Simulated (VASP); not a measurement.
# Ge5H3 in VASP: further runs, part 2 of 2

VASP 6.6.1.

### 3 Single point, LDA

Input file INCAR:

```
ALGO = Normal
DIPOL = 0.5 0.5 0.452
EDIFF = 1E-7
ENCUT = 520
GGA = CA
IDIPOL = 3
ISIF = 2
ISMEAR = 0
LASPH = True
LCHARG = True
LDIPOL = True
LELF = True
LREAL = False
LVACPOTAV = True
LVHAR = True
LWAVE = False
NBANDS = 46
NELM = 60
PREC = Accurate
SIGMA = 0.1
```

Input file KPOINTS:

```
k-points
0
Gamma
  7 7 1
```

Input file POSCAR:

```
Ge5H3
1.0
    3.9752274049      0.0000000000      0.0000000000
    0.0000000000      3.9752274049      0.0000000000
    0.0000000000      0.0000000000     25.5341125095
H Ge
3 5
Direct
    0.5000000000      0.8245273461      0.3328880139
    0.5000000000      0.1754726539      0.3328880139
    0.0000000000      1.0000000000      0.5433077473
    0.5000000000      0.5000000000      0.3686163753
    0.0000000000      0.5000000000      0.4236586301
    0.0000000000      0.0000000000      0.4767781088
    0.5000000000      0.0000000000      0.5404292324
    0.5000000000      0.5000000000      0.5997210014
```

Potentials or basis: VASP PAW LDA potentials, release 64 (H, Ge_d).

Command:

```console
> cat potpaw_LDA.64/H/POTCAR potpaw_LDA.64/Ge_d/POTCAR > POTCAR
> mpirun -np 1 vasp_std > vasp.out
```

OUTCAR:

```text
EDIFF = 1E-7
   ENCUT = 520
   GGA = CA
   ISIF = 2
   ISMEAR = 0
   LASPH = True
   LREAL = False
   NELM = 60
   PREC = Accurate

 ion  position               nearest neighbor table
   1  0.500  0.825  0.333-   4 1.58
   2  0.500  0.175  0.333-   4 1.58
   3  0.000  0.000  0.543-   6 1.70
   4  0.500  0.500  0.369-   1 1.58   2 1.58   5 2.43   5 2.43
   5  0.000  0.500  0.424-   6 2.41   6 2.41   4 2.43   4 2.43
   6  0.000  0.000  0.477-   3 1.70   5 2.41   5 2.41   7 2.57   7 2.57
   7  0.500  0.000  0.540-   8 2.50   8 2.50   6 2.57   6 2.57
   8  0.500  0.500  0.600-   7 2.50   7 2.50

  LATTYP: Found a simple tetragonal cell.
 ALAT       =     3.9752274049
 C/A-ratio  =     6.4233086334
[... 986 lines left out ...]
  external PRESSURE =       0.4928281 kB  Pullay stress =       0.0000000 kB

 VOLUME and BASIS-vectors are now :
 -----------------------------------------------------------------------------
  energy-cutoff  :      520.00
  volume of cell :      403.50
      direct lattice vectors                 reciprocal lattice vectors
     3.975227405  0.000000000  0.000000000     0.251557936  0.000000000  0.000000000
     0.000000000  3.975227405  0.000000000     0.000000000  0.251557936  0.000000000
     0.000000000  0.000000000 25.534112510     0.000000000  0.000000000  0.039163296

 POSITION                                       TOTAL-FORCE (eV/Angst)
 -----------------------------------------------------------------------------------
      1.98761      3.27768      8.50000         0.000000     -0.457829      0.207643
      1.98761      0.69754      8.50000         0.000000      0.457829      0.207643
      0.00000      0.00000     13.87288         0.000000      0.000000     -0.010403
      1.98761      1.98761      9.41229         0.000000      0.000000     -0.200526
      0.00000      1.98761     10.81775         0.000000      0.000000     -0.234157
      0.00000      0.00000     12.17411         0.000000      0.000000      0.025334
      1.98761      0.00000     13.79938         0.000000      0.000000     -0.033927
      1.98761      1.98761     15.31334         0.000000      0.000000      0.038393
 -----------------------------------------------------------------------------------
    total drift:                                0.000000      0.000000      0.000022

  FREE ENERGIE OF THE ION-ELECTRON SYSTEM (eV)
  ---------------------------------------------------
  free  energy   TOTEN  =       -32.7764108815 eV

  energy  without entropy=      -32.7672088955  energy(sigma->0) =      -32.77180989

 vacuum level on the upper side and lower side of the slab         3.424         2.200
```

stdout:

```text
POSCAR found type information on POSCAR H Ge
 POSCAR found :  2 types and       8 ions
 scaLAPACK will be used
 LDA part: xc-table for (Slater(with rela. corr.)+CA(PZ))
 , standard interpolation
 POSCAR, INCAR and KPOINTS ok, starting setup
 FFT: planning ... GRIDC
 FFT: planning ... GRID_SOFT
 FFT: planning ... GRID
 WAVECAR not read
 entering main loop
 -----------------------------------------------------------------------------
|                                                                             |
|           W    W    AA    RRRRR   N    N  II  N    N   GGGG   !!!           |
|           W    W   A  A   R    R  NN   N  II  NN   N  G    G  !!!           |
|           W    W  A    A  R    R  N N  N  II  N N  N  G       !!!           |
|           W WW W  AAAAAA  RRRRR   N  N N  II  N  N N  G  GGG   !            |
|           WW  WW  A    A  R   R   N   NN  II  N   NN  G    G                |
|           W    W  A    A  R    R  N    N  II  N    N   GGGG   !!!           |
|                                                                             |
|     Did not find any points to average over, which means that no vacuum     |
|     field-free region was found. Please increase the size of  your cell     |
|     in the dimension of the dipole correction to obtain accurate            |
|     workfunction values.                                                    |
|                                                                             |
 -----------------------------------------------------------------------------
```

Run time: 4.5 min. Hardware: 1 thread of Intel Xeon 6975P-C (Granite Rapids), shared host; peak memory 0.46 GiB.

Results:

| Property | Result |
| --- | --- |
| Free energy | -32.7764 eV |
| Largest force | 0.503 eV/Å |
| Band gap on the k mesh | zero (an odd number of electrons rules out a gap without spin polarisation) |

Forces in eV/Å, atoms in the order of the input:
```
H    0.000 -0.458  0.208
H    0.000  0.458  0.208
H    0.000  0.000 -0.010
Ge   0.000  0.000 -0.201
Ge   0.000  0.000 -0.234
Ge   0.000  0.000  0.025
Ge   0.000  0.000 -0.034
Ge   0.000  0.000  0.038
```

Caveat: an odd number of electrons without spin polarisation forces a metal; a magnetic or distorted state may lie lower.

### 4 Single point, LDA

Input file INCAR:

```
SYSTEM = Ge5H3
PREC     = Accurate       ! precision mode
ENCUT    = 520            ! plane-wave cutoff, eV
EDIFF    = 1E-6           ! SCF threshold, eV
ISMEAR   = 0              ! smearing method
SIGMA    = 0.1            ! smearing width, eV
LREAL    = .False.        ! projectors in reciprocal space
LASPH    = .True.         ! aspherical terms in the spheres
NELM     = 80             ! most SCF steps
ALGO     = Normal         ! electronic algorithm
ISIF     = 2              ! what is computed and relaxed
LWAVE    = .False.        ! write WAVECAR
LCHARG   = .True.         ! write CHGCAR
LDIPOL   = .True.       
IDIPOL   = 3            
DIPOL    = 0.5 0.5 0.458
GGA      = CA             ! functional
LELF     = .True.         ! ELF
LVHAR    = .True.       
LVACPOTAV= .True.       
NBANDS   = 46             ! bands
```

Input file KPOINTS:

```
Automatic mesh
0
Gamma
  7 7 1
  0 0 0
```

Input file POSCAR:

```
Ge5H3
1.0
    3.9752274049      0.0000000000      0.0000000000
    0.0000000000      3.9752274049      0.0000000000
    0.0000000000      0.0000000000     25.5341125095
H Ge
3 5
Direct
    0.5000000000      0.8245273461      0.3328880139
    0.5000000000      0.1754726539      0.3328880139
    0.0000000000      0.5000000000      0.6055627383
    0.5000000000      0.5000000000      0.3686163753
    0.0000000000      0.5000000000      0.4236586301
    0.0000000000      0.0000000000      0.4782124513
    0.5000000000      0.0000000000      0.5323947686
    0.5000000000      0.5000000000      0.5876184185
```

Potentials or basis: VASP PAW LDA potentials, release 64 (H, Ge_d).

Command:

```console
> cat potpaw_LDA.64/H/POTCAR potpaw_LDA.64/Ge_d/POTCAR > POTCAR
> mpirun -np 1 vasp_std > vasp.out
```

OUTCAR:

```text
SYSTEM = Ge5H3
   PREC = Accurate
   ENCUT = 520
   EDIFF = 1E-6
   ISMEAR = 0
   LREAL = .False.
   LASPH = .True.
   NELM = 80
   ISIF = 2
   GGA = CA

 ion  position               nearest neighbor table
   1  0.500  0.825  0.333-   4 1.58
   2  0.500  0.175  0.333-   4 1.58
   3  0.000  0.500  0.606-
   4  0.500  0.500  0.369-   1 1.58   2 1.58   5 2.43   5 2.43
   5  0.000  0.500  0.424-   6 2.43   6 2.43   4 2.43   4 2.43
   6  0.000  0.000  0.478-   7 2.42   7 2.42   5 2.43   5 2.43
   7  0.500  0.000  0.532-   6 2.42   6 2.42   8 2.44   8 2.44
   8  0.500  0.500  0.588-   7 2.44   7 2.44

  LATTYP: Found a simple tetragonal cell.
 ALAT       =     3.9752274049
 C/A-ratio  =     6.4233086334
[... 988 lines left out ...]
  external PRESSURE =      -5.8385768 kB  Pullay stress =       0.0000000 kB

 VOLUME and BASIS-vectors are now :
 -----------------------------------------------------------------------------
  energy-cutoff  :      520.00
  volume of cell :      403.50
      direct lattice vectors                 reciprocal lattice vectors
     3.975227405  0.000000000  0.000000000     0.251557936  0.000000000  0.000000000
     0.000000000  3.975227405  0.000000000     0.000000000  0.251557936  0.000000000
     0.000000000  0.000000000 25.534112510     0.000000000  0.000000000  0.039163296

 POSITION                                       TOTAL-FORCE (eV/Angst)
 -----------------------------------------------------------------------------------
      1.98761      3.27768      8.50000         0.000000     -0.509858      0.222052
      1.98761      0.69754      8.50000         0.000000      0.509858      0.222052
      0.00000      1.98761     15.46251         0.000000      0.000000      0.020555
      1.98761      1.98761      9.41229         0.000000      0.000000     -0.205758
      0.00000      1.98761     10.81775         0.000000      0.000000     -0.257645
      0.00000      0.00000     12.21073         0.000000      0.000000     -0.029934
      1.98761      0.00000     13.59423         0.000000      0.000000      0.004623
      1.98761      1.98761     15.00431         0.000000      0.000000      0.024055
 -----------------------------------------------------------------------------------
    total drift:                                0.000000      0.000000     -0.001903

  FREE ENERGIE OF THE ION-ELECTRON SYSTEM (eV)
  ---------------------------------------------------
  free  energy   TOTEN  =       -34.2371549855 eV

  energy  without entropy=      -34.2311398324  energy(sigma->0) =      -34.23414741

 vacuum level on the upper side and lower side of the slab         2.872         2.506
```

It took 4.3 min on 1 thread of Intel Xeon 6975P-C (Granite Rapids), shared host; peak memory 0.45 GiB.

What came out:

```
Free energy            : -34.2372 eV
Largest force          : 0.556 eV/Å
Band gap on the k mesh : zero (an odd number of electrons rules out a gap without spin polarisation)
```

Forces on the atoms (eV/Å):
```
H    0.000 -0.510  0.222
H    0.000  0.510  0.222
H    0.000  0.000  0.021
Ge   0.000  0.000 -0.206
Ge   0.000  0.000 -0.258
Ge   0.000  0.000 -0.030
Ge   0.000  0.000  0.005
Ge   0.000  0.000  0.024
```

Levels at points of the mesh, in eV from the Fermi level:
```tsv
k point	band 34	band 35	band 36	band 37	band 38	band 39
(0.00, 0.00, 0.00)	-1.07	-0.70	-0.10	1.21	1.41	1.84
```

Caveat: an odd number of electrons without spin polarisation forces a metal; a magnetic or distorted state may lie lower.

### 5 The runs side by side

| cell | gap on the mesh (eV) | largest force (eV/Å) |
| --- | --- | --- |
| as given, atomic positions A | none | 0.56 |
| as given, atomic positions B | none | 0.50 |
| as given, atomic positions C | none | 0.56 |

Alike in all rows: task single point; level LDA; potentials or basis VASP PAW LDA potentials, release 64 (H, Ge_d); no spin polarisation; k mesh 7 × 7 × 1; cutoff (eV) 520; smearing gaussian 0.1 eV.

Caveats: an odd number of electrons without spin polarisation forces a metal; a magnetic or distorted state may lie lower.

Absolute energies hang on the potentials; compare differences alone.
